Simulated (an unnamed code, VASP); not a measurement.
**One calculation of TaF, two programs**

```
Ta F
1.0
     0.00000    2.46452    2.46452
     2.46452    0.00000    2.46452
     2.46452    2.46452    0.00000
Ta F
1 1
Direct
  0.25000 0.25000 0.25000
  0.50000 0.50000 0.50000
```

Alike in both runs: functional PBE; k mesh 7 × 7 × 7; occupations gaussian, width 0.2 eV; no spin polarisation.

The unnamed code relaxed the structure, and its values are those at the end. VASP's run is a single point on that final structure, the one shown.

|  | VASP | unnamed code |
| --- | --- | --- |
| version | VASP 6.6.1 | unnamed code |
| potentials or method | VASP PAW PBE potentials, release 64 (Ta_pv, F) | scalar-relativistic, plane waves, PAW |
| plane-wave cutoff (eV) | 600 | 420 |
| valence electrons in the cell | 18 | 20 |

```csv
,VASP,unnamed code,unnamed code less VASP
gap on the k mesh at the Fermi level (eV),none,none,-
pressure (GPa),0.1,0.0,-0.15
```

A gap of «none» marks a metal or a gap that the smearing closes. VASP's potentials hold 18 valence electrons a cell and the unnamed code's 20, so a difference there can come from the potentials and not from the codes.

Neither program's run includes spin-orbit coupling.

Time and hardware:

|  | unnamed code | VASP |
| --- | --- | --- |
| wall time | 6.1 s | not given |
| run on | 1 thread | 1 core |
| processor | Arm Neoverse V2 | Intel Xeon Platinum 8375C (Ice Lake) |
| launch command | `dft run input.yaml --threads 1 --pin off --max-ram 2560MiB --backend cpu --events-out ev --progress --plain --runs-dir out` | `mpirun -np 1 vasp_std > vasp.out` |

Each run was timed once on a shared host, so it is rough. The unnamed code's time covers its whole relaxation, of 6 steps. The unnamed code was a development build.
